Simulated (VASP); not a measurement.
Wanted: the native input for a VASP 6.6.1 run.

* Task: single point
* Functional: PBE
* Potentials or basis: VASP PAW PBE potentials, release 64 (Ti_sv, W_sv)
* Cutoff: 520 eV
* k mesh: 12 × 12 × 12
* Occupations: gaussian, width 0.1 eV
* Spin: no spin polarisation
* Dipole correction: no
* Further INCAR settings: ALGO = Fast; EDIFF = 1e-06; NBANDS = 41

The structure of Ti2W3 lies in POSCAR:

```
Ti2W3
1.0
    2.2495057892      1.2987527896      4.5992327953
   -2.2495057892      1.2987527896      4.5992327953
    0.0000000000     -2.5975055292      4.5992328094
Ti W
2 3
Direct
    0.7968960000      0.7968960000      0.7968960000
    0.2031040000      0.2031040000      0.2031040000
    0.4029490000      0.4029490000      0.4029490000
    0.5970510000      0.5970510000      0.5970510000
    0.0000000000      0.0000000000      0.0000000000
```

The input as run:

INCAR

```
SYSTEM = Ti2W3
PREC = Accurate
ENCUT = 520
EDIFF = 1E-6
ISMEAR = 0
SIGMA = 0.1
LREAL = .FALSE.
LASPH = .TRUE.
NELM = 80
ALGO = Fast
ISIF = 2
LWAVE = .FALSE.
LCHARG = .TRUE.
GGA = PE
LELF = .TRUE.
LVHAR = .TRUE.
NBANDS = 41
```

KPOINTS

```
Automatic mesh
0
G
  12 12 12
  0 0 0
```

Potentials or basis: VASP PAW PBE potentials, release 64 (Ti_sv, W_sv).

Run with:

```sh
$ cat potpaw_PBE.64/Ti_sv/POTCAR potpaw_PBE.64/W_sv/POTCAR > POTCAR
$ mpirun -np 1 vasp_std > vasp.out
```

Results of the run:

```yaml
Pressure: 0.2 GPa
Largest_force: 0.012 eV/Å
Band_gap_on_the_k_mesh: zero (bands 33 and 34 overlap by 0.69 eV)
```

Caveat: spin-orbit coupling is left out, which moves the levels of the heavy elements.

Wall time 58 min on 1 thread of Intel Xeon 8259CL, on a shared host, peak memory 0.62 GiB.
